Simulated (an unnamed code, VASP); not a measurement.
# One calculation of TePb, two programs

File POSCAR:

```
TePb
1.0
    0.0000000000      3.2678555508      3.2678555508
    3.2678555508      0.0000000000      3.2678555508
    3.2678555508      3.2678555508      0.0000000000
Te Pb
1 1
Direct
    0.5000000000      0.5000000000      0.5000000000
    0.0000000000      0.0000000000      0.0000000000
```

The input INCAR.step1:

```
SYSTEM = TePb
ALGO = Normal
EDIFF = 1E-5
ENCUT = 520
GGA = PE
ISIF = 2
ISMEAR = 1
LASPH = .TRUE.
LCHARG = .FALSE.
LREAL = .FALSE.
LWAVE = .TRUE.
NBANDS = 17
NELM = 100
PREC = Accurate
SIGMA = 0.2
```

File INCAR.step2:

```
SYSTEM = TePb
ALGO = Normal
EDIFF = 1E-6
ENCUT = 520
GGA = PE
HFSCREEN = 0.2079
ISIF = 2
ISMEAR = 1
ISTART = 1
LASPH = .TRUE.
LCHARG = .FALSE.
LHFCALC = .TRUE.
LREAL = .FALSE.
LWAVE = .FALSE.
NBANDS = 17
NELM = 100
PREC = Accurate
PRECFOCK = Normal
SIGMA = 0.2
```

KPOINTS

```
k-points
0
G
  4 4 4
  0 0 0
```

Input for the unnamed code:

```yaml
crystal:
  lattice:
    - [0.0, 3.2678555508, 3.2678555508]
    - [3.2678555508, 0.0, 3.2678555508]
    - [3.2678555508, 3.2678555508, 0.0]
  atoms:
    - { symbol: Te, position: [0.5, 0.5, 0.5] }
    - { symbol: Pb, position: [0.0, 0.0, 0.0] }
kpoints:
  mp_grid: { grid: [4, 4, 4] }
hamiltonian:
  xc: hse06
scf:
  occupations: { method: methfessel_paxton, width: 0.2 }
  n_extra_bands: 4
output:
  forces: true
  stress: true
  eigenvalues: true
```

Alike in both runs: task single point; functional HSE06; k mesh 4 × 4 × 4; occupations methfessel-paxton of order 1, width 0.2 eV; no spin polarisation.

|  | VASP | unnamed code |
| --- | --- | --- |
| version | VASP 6.6.1 | unnamed code |
| potentials or method | VASP PAW PBE potentials, release 64 (Te, Pb_d) | plane waves |
| plane-wave cutoff (eV) | 520 | 420 |
| valence electrons in the cell | 20 | 30 |

The unnamed code gave:

| Item | Value |
| --- | --- |
| pressure (GPa) | -0.3 |

Question: Which values does VASP return?

Answer: Pressure (GPa): -0.5.

The functional is the same, so the differences come from potentials, cutoffs and numerics. VASP's potentials hold 20 valence electrons a cell and the unnamed code's 30, so a difference there can come from the potentials and not from the codes. The unnamed code's warnings: stress exchange threshold loose, stress scf threshold loose.

Neither program's run includes spin-orbit coupling.

Cost of the runs:

- unnamed code: 14 s of wall time on 4 threads of an Arm Neoverse N1, started by `dft run input.yaml --threads 4 --pin off --max-ram 3686MiB --backend cpu --events-out ev --progress --plain --runs-dir out`.

Each run was timed once on a shared host, so it is rough. A time includes anything else that the run computed. The unnamed code was a development build. These times show the scale of the cost.
